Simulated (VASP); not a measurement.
# Ir in VASP: single point with PBEsol

Aim: the single point of Ir with PBEsol.

Program: VASP 6.6.1. These are calculated values, not measurements. Logs are shortened: lines on timing, memory, paths and dates and some standing lists are left out, and cuts for length are marked.

### 1 The cell of the first run

The cell holds a sublattice, 1 atom: a = 5.108 Å, b = 5.108 Å, c = 5.108 Å, α = 60.00°, β = 60.00°, γ = 60.00°.

### 2 Single point, PBEsol

INCAR reads:

```
  PREC = Accurate
  ENCUT = 400
  EDIFF = 1E-6
  ISMEAR = 0
  SIGMA = 0.1
  LREAL = F
  LASPH = T
  NELM = 120
  ALGO = Normal
  ISIF = 2
  LWAVE = F
  LCHARG = F
  GGA = PS
  NBANDS = 10
  GGA_COMPAT = F
```

KPOINTS reads:

```
regular mesh
0
Gamma
  8 8 8
```

POSCAR reads:

```
Ir
1.0
    0.0000000000      3.6122277800      3.6122277800
    3.6122277800      0.0000000000      3.6122277800
    3.6122277800      3.6122277800      0.0000000000
Ir
1
Direct
    0.0000000000      0.0000000000      0.0000000000
```

Potentials or basis: VASP PAW PBE potentials, release 64 (Ir).

Started as:

```
> cat potpaw_PBE.64/Ir/POTCAR > POTCAR
> mpirun -np 1 vasp_std > vasp.out
```

OUTCAR:

```text
PREC = Accurate
   ENCUT = 400
   EDIFF = 1E-6
   ISMEAR = 0
   LREAL = F
   LASPH = T
   NELM = 120
   ISIF = 2
   GGA = PS

 ion  position               nearest neighbor table
   1  0.000  0.000  0.000-

  LATTYP: Found a face centered cubic cell.
 ALAT       =     7.2244555600

  Lattice vectors:

 A1 = (   0.0000000000,   3.6122277800,   3.6122277800)
 A2 = (   3.6122277800,   0.0000000000,   3.6122277800)
 A3 = (   3.6122277800,   3.6122277800,   0.0000000000)

Analysis of symmetry for initial positions (statically):
=====================================================================
 Subroutine PRICEL returns:
 Original cell was already a primitive cell.

 Routine SETGRP: Setting up the symmetry group for a
 face centered cubic supercell.

 Subroutine GETGRP returns: Found 48 space group operations
 (whereof 48 operations were pure point group operations)
 out of a pool of 48 trial point group operations.

The static configuration has the point symmetry O_h .

Analysis of symmetry for dynamics (positions and initial velocities):
=====================================================================
 Subroutine PRICEL returns:
 Original cell was already a primitive cell.

 Routine SETGRP: Setting up the symmetry group for a
 face centered cubic supercell.

 Subroutine GETGRP returns: Found 48 space group operations
 (whereof 48 operations were pure point group operations)
 out of a pool of 48 trial point group operations.

The dynamic configuration has the point symmetry O_h .

 Subroutine INISYM returns: Found 48 space group operations
 (whereof 48 operations are pure point group operations),
 and found     1 'primitive' translations

----------------------------------------------------------------------------------------

                                     Primitive cell

  volume of cell :      94.2661

  direct lattice vectors                    reciprocal lattice vectors
     0.000000000  3.612227780  3.612227780    -0.138418735  0.138418735  0.138418735
     3.612227780  0.000000000  3.612227780     0.138418735 -0.138418735  0.138418735
     3.612227780  3.612227780  0.000000000     0.138418735  0.138418735 -0.138418735

  length of vectors
     5.108461517  5.108461517  5.108461517     0.239748282  0.239748282  0.239748282

  position of ions in fractional coordinates (direct lattice)
     0.000000000  0.000000000  0.000000000

  ion indices of the primitive-cell ions
   primitive index   ion index
                 1           1

----------------------------------------------------------------------------------------

 KPOINTS: regular mesh

Automatic generation of k-mesh.
 Grid dimensions read from file:
 generate k-points for:    8    8    8

 Generating k-lattice:

  Cartesian coordinates                     Fractional coordinates (reciprocal lattice)
    -0.017302342  0.017302342  0.017302342     0.125000000  0.000000000  0.000000000
     0.017302342 -0.017302342  0.017302342     0.000000000  0.125000000  0.000000000
     0.017302342  0.017302342 -0.017302342     0.000000000  0.000000000  0.125000000

  Length of vectors
     0.029968535  0.029968535  0.029968535

  Shift w.r.t. Gamma in fractional coordinates (k-lattice)
     0.000000000  0.000000000  0.000000000

 Subroutine IBZKPT returns following result:
 ===========================================

 Found     29 irreducible k-points:

 Following reciprocal coordinates:
            Coordinates               Weight
  0.000000  0.000000  0.000000      1.000000
  0.125000  0.000000  0.000000      8.000000
  0.250000  0.000000  0.000000      8.000000
  0.375000  0.000000  0.000000      8.000000
  0.500000  0.000000  0.000000      4.000000
  0.125000  0.125000  0.000000      6.000000
[... 16 lines left out ...]
  0.500000  0.250000  0.125000     48.000000
 -0.375000  0.250000  0.125000     24.000000
 [... further k-points ...]
   k-points           NKPTS =     29   k-points in BZ     NKDIM =     29   number of bands    NBANDS=     10
   number of dos      NEDOS =    301   number of ions     NIONS =      1
   total plane-waves  NPLWV =  46656
   dimension x,y,z NGX =    36 NGY =   36 NGZ =   36
   dimension x,y,z NGXF=    72 NGYF=   72 NGZF=   72
   ions per type =               1
   NGX,Y,Z   is equivalent  to a cutoff of  11.72, 11.72, 11.72 a.u.
   NGXF,Y,Z  is equivalent  to a cutoff of  23.43, 23.43, 23.43 a.u.
 SYSTEM =  unknown system
   PREC   = accura    normal or accurate (medium, high low for compatibility)
   ISTART =      0    job   : 0-new  1-cont  2-samecut
   ICHARG =      2    charge: 1-file 2-atom 10-const
   ISPIN  =      1    spin polarized calculation?
   LNONCOLLINEAR =      F non collinear calculations
   LSORBIT =      F    spin-orbit coupling
   LASPH  =      T    aspherical Exc in radial PAW
   ENCUT  =  400.0 eV  29.40 Ry    5.42 a.u.   8.33  8.33  8.33*2*pi/ulx,y,z
   NELM   =    120;   NELMIN=  2; NELMDL= -5     # of ELM steps
   EDIFF  = 0.1E-05   stopping-criterion for ELM
   LREAL  =      F    real-space projection
   EDIFFG = 0.1E-04   stopping-criterion for IOM
   NSW    =      0    number of steps for IOM
   IBRION =     -1    ionic relax: 0-MD 1-quasi-New 2-CG
   NFREE  =      0    steps in history (QN), initial steepest desc. (CG)
   ISIF   =      2    stress and relaxation
   ISYM   =      2    0-nonsym 1-usesym 2-fastsym
   POTIM  = 0.5000    time-step for ionic-motion
   TEBEG  =    0.0;   TEEND  =   0.0 temperature during run
   PSTRESS=    0.0 pullay stress
   NELECT =       9.0000    total number of electrons
   NUPDOWN=      -1.0000    fix difference up-down
   EMIN   =  10.00;   EMAX   =-10.00  energy-range for DOS
   EFERMI =   0.00;   METHOD = LEGACY
   ISMEAR =     0;   SIGMA  =   0.10  broadening in eV -4-tet -1-fermi 0-gaus
   EFERMI_NEDOS =   21; number of points for ismear=-14 and -15
   IALGO  =     38    algorithm
   IMIX   =      4    mixing-type and parameters
     AMIX     =   0.40;   BMIX     =  1.00
     AMIX_MAG =   1.60;   BMIX_MAG =  1.00
  volume/ion in A,a.u.               =      94.27       636.14
  Fermi-wavevector in a.u.,A,eV,Ry     =   0.748234  1.413956  7.617270  0.559854
  Thomas-Fermi vector in A             =   1.844474
   LORBIT       =      0    0 simple, 1 ext, 2 COOP (PROOUT), +10 PAW based schemes
   GGA     = PS    functional components
   LHFCALC =     F    Hartree Fock is set to
   AEXX    =    0.0000 exact exchange contribution
   IVDW    =     0    specifies the selected vdW correction
   LEPSILON=     F    determine dielectric tensor
   LRPA    =     F    only Hartree local field effects (RPA)
 non-spin polarized calculation
 Gauss-broadening in eV      SIGMA  =   0.10
  energy-cutoff  :      400.00
  volume of cell :       94.27
 maximum number of plane-waves:      1732
 NGX is ok and might be reduce to    36

 number of electron       9.0000001 magnetization

 Free energy of the ion-electron system (eV)
  ---------------------------------------------------
  ext. energy  EPLUGINS =         0.00000000
  ---------------------------------------------------
  free energy    TOTEN  =        -0.78729302 eV

  energy without entropy =       -0.65694535  energy(sigma->0) =       -0.72211919

 E-fermi :  -3.3786     XC(G=0):  -5.2797

 val. band max:       -3.3809593937   @ k =  -0.3750   0.3750   0.1250
 cond. band min:      -3.3786256158   @ k =   0.5000   0.2500   0.0000
 fundamental gap:      0.0023337780
 Fermi energy:        -3.3786448506

 k-point     1 :       0.0000    0.0000    0.0000
  band No.  band energies     occupation
      1      -4.5365      2.00000
      2      -3.5273      1.96441
      3      -3.5273      1.96441
      4      -3.5273      1.96441
      5      -3.4449      1.65094
      6      -3.4449      1.65094
      7       4.2228      0.00000
      8       4.2228      0.00000
      9       4.2228      0.00000
     10       5.0398      0.00000

 k-point     2 :       0.1250    0.0000    0.0000
  band No.  band energies     occupation
      1      -4.4260      2.00000
      2      -3.5288      1.96625
      3      -3.5170      1.94953
      4      -3.5170      1.94953
      5      -3.4456      1.65636
      6      -3.4456      1.65636
      7       2.9696      0.00000
      8       4.1130      0.00000
      9       4.1130      0.00000
     10       5.7495      0.00000

 k-point     3 :       0.2500    0.0000    0.0000
  band No.  band energies     occupation
      1      -4.1364      2.00000
      2      -3.5075      1.93151
      3      -3.5075      1.93151
      4      -3.5048      1.92567
      5      -3.4312      1.54304
      6      -3.4312      1.54304
      7       1.4344      0.00000
      8       3.8769      0.00000
      9       3.8769      0.00000
     10       5.5896      0.00000

 k-point     4 :       0.3750    0.0000    0.0000
  band No.  band energies     occupation
      1      -3.8729      2.00000
      2      -3.5152      1.94648
      3      -3.5152      1.94648
      4      -3.3984      1.22058
      5      -3.3984      1.22058
      6      -3.3306      0.49647
      7       0.2037      0.00000
      8       3.6681      0.00000
      9       3.6681      0.00000
     10       5.4205      0.00000

 k-point     5 :       0.5000    0.0000    0.0000
  band No.  band energies     occupation
      1      -3.8116      2.00000
      2      -3.5204      1.95499
      3      -3.5204      1.95499
      4      -3.3825      1.04297
      5      -3.3825      1.04297
      6      -3.1338      0.00053
      7      -0.3266      0.00000
      8       3.5872      0.00000
      9       3.5872      0.00000
     10       5.3774      0.00000

 k-point     6 :       0.1250    0.1250    0.0000
  band No.  band energies     occupation
      1      -4.3883      2.00000
      2      -3.5420      1.97910
      3      -3.5062      1.92877
      4      -3.5062      1.92877
      5      -3.4589      1.74360
      6      -3.4359      1.58183
      7       3.0434      0.00000
      8       3.7969      0.00000
      9       3.7969      0.00000
     10       6.2814      0.00000
[... 183 lines left out ...]
 k-point    21 :       0.5000    0.5000    0.0000
  band No.  band energies     occupation
      1      -3.6575      1.99992
      2      -3.6271      1.99956
      3      -3.3832      1.05121
      4      -3.3686      0.88738
      5      -3.3686      0.88738
      6      -2.9421      0.00000
      7       0.0673      0.00000
      8       2.2902      0.00000
      9       2.2902      0.00000
     10       4.1470      0.00000

 k-point    22 :       0.3750    0.2500    0.1250
  band No.  band energies     occupation
      1      -3.8930      2.00000
      2      -3.5574      1.98854
      3      -3.5058      1.92789
      4      -3.4541      1.71423
      5      -3.4420      1.63009
      6      -3.3734      0.94142
      7       1.2424      0.00000
      8       2.5208      0.00000
      9       3.4268      0.00000
     10       6.0109      0.00000

 k-point    23 :       0.5000    0.2500    0.1250
  band No.  band energies     occupation
      1      -3.6811      1.99998
      2      -3.5298      1.96748
      3      -3.5028      1.92094
      4      -3.4552      1.72107
      5      -3.3992      1.22906
      6      -3.2409      0.05141
      7       0.4730      0.00000
      8       2.0354      0.00000
      9       3.0500      0.00000
     10       5.8892      0.00000

 k-point    24 :      -0.3750    0.2500    0.1250
  band No.  band energies     occupation
      1      -3.6530      1.99990
      2      -3.5348      1.97281
      3      -3.4656      1.78099
      4      -3.4445      1.64829
      5      -3.3895      1.12219
      6      -3.1028      0.00010
      7       0.0934      0.00000
      8       1.9265      0.00000
      9       2.8644      0.00000
     10       5.8526      0.00000

 [... further k-points ...]

------------------------ aborting loop because EDIFF is reached ----------------------------------------

  FORCE on cell =-STRESS in cart. coord.  units (eV):
  Direction    XX          YY          ZZ          XY          YZ          ZX
  --------------------------------------------------------------------------------------
  -------------------------------------------------------------------------------------
  Total       -1.4550531     -1.4550531     -1.4550531      0.0000000      0.0000000     -0.0000000
  in kB      -24.7305662    -24.7305662    -24.7305662      0.0000000      0.0000000     -0.0000000
  external PRESSURE =     -24.7305662 kB  Pullay stress =       0.0000000 kB

 VOLUME and BASIS-vectors are now :
 -----------------------------------------------------------------------------
  energy-cutoff  :      400.00
  volume of cell :       94.27
      direct lattice vectors                 reciprocal lattice vectors
     0.000000000  3.612227780  3.612227780    -0.138418735  0.138418735  0.138418735
     3.612227780  0.000000000  3.612227780     0.138418735 -0.138418735  0.138418735
     3.612227780  3.612227780  0.000000000     0.138418735  0.138418735 -0.138418735

 POSITION                                       TOTAL-FORCE (eV/Angst)
 -----------------------------------------------------------------------------------
      0.00000      0.00000      0.00000         0.000000      0.000000     -0.000000
 -----------------------------------------------------------------------------------
    total drift:                               -0.000000      0.000000      0.000000

  FREE ENERGIE OF THE ION-ELECTRON SYSTEM (eV)
  ---------------------------------------------------
  free  energy   TOTEN  =        -0.7872930229 eV

  energy  without entropy=       -0.6569453512  energy(sigma->0) =       -0.72211919
```

Run time: 19 s. Hardware: 1 thread of Intel Xeon 8481C, shared host; peak memory 0.2 GiB.

What came out:

| Property | Result |
| --- | --- |
| Free energy | -0.7873 eV |
| Pressure | -2.5 GPa |
| Band gap on the k mesh | zero (an odd number of electrons rules out a gap without spin polarisation) |

Levels at points of the mesh, in eV from the Fermi level:
| k point | band 1 | band 2 | band 3 | band 4 | band 5 | band 6 | band 7 | band 8 | band 9 | band 10 |
| --- | --- | --- | --- | --- | --- | --- | --- | --- | --- | --- |
| (0.00, 0.00, 0.00) | -1.16 | -0.15 | -0.15 | -0.15 | -0.07 | -0.07 | 7.60 | 7.60 | 7.60 | 8.42 |
| (0.50, 0.00, 0.00) | -0.43 | -0.14 | -0.14 | 0.00 | 0.00 | 0.24 | 3.05 | 6.97 | 6.97 | 8.76 |
| (0.50, 0.50, 0.00) | -0.28 | -0.25 | 0.00 | 0.01 | 0.01 | 0.44 | 3.45 | 5.67 | 5.67 | 7.53 |

Caveat: the PAW data sets were made with another functional, which shifts forces and pressure a little; spin-orbit coupling is left out, which moves the levels of the heavy elements.
